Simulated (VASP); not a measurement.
A run of VASP 6.6.1:

Contents of INCAR:

```
PREC = Accurate
ENCUT = 520
EDIFF = 1E-6
ISMEAR = 0
SIGMA = 0.04
LREAL = F
LASPH = T
NELM = 120
ALGO = Normal
ISIF = 2
LWAVE = F
LCHARG = T
LDIPOL = T
IDIPOL = 3
DIPOL = 0.5 0.5 0.501
GGA = PE
IVDW = 13
LELF = T
LVHAR = T
LVACPOTAV = T
NBANDS = 31
GGA_COMPAT = F
NELMDL = -8
```

The input KPOINTS:

```
regular mesh
0
Gamma
  12 12 1
```

POSCAR

```
Hf2BAsCO2
1.0
    3.3172987656      0.0000000000      0.0000000000
   -1.6586493828      2.8728650030      0.0000000000
    0.0000000000      0.0000000000     22.7800000000
B As O Hf C
1 1 2 2 1
Direct
    0.3333333333      0.6666666667      0.3317037085
    0.6666666667      0.3333333333      0.3323146547
    0.0000000000      0.0000000000      0.4693936088
    0.3333333333      0.6666666667      0.6690064479
    0.3333333333      0.6666666667      0.5090323487
    0.0000000000      0.0000000000      0.6291330385
    0.6666666667      0.3333333333      0.5690737873
```

Potentials or basis: VASP PAW PBE potentials, release 64 (B, As, O, Hf_pv, C).

Launch:

```sh
$ cat potpaw_PBE.64/B/POTCAR potpaw_PBE.64/As/POTCAR potpaw_PBE.64/O/POTCAR potpaw_PBE.64/Hf_pv/POTCAR potpaw_PBE.64/C/POTCAR > POTCAR
$ mpirun -np 1 vasp_std > vasp.out
```

Hardware: 1 thread of Intel Xeon 8481C, on a shared host.

Estimate the wall time of this run.

It took 5.6 min on 1 thread of Intel Xeon 8481C, with other jobs on the host, peak memory 0.47 GiB. Counts: scf iterations 21, k points 19.
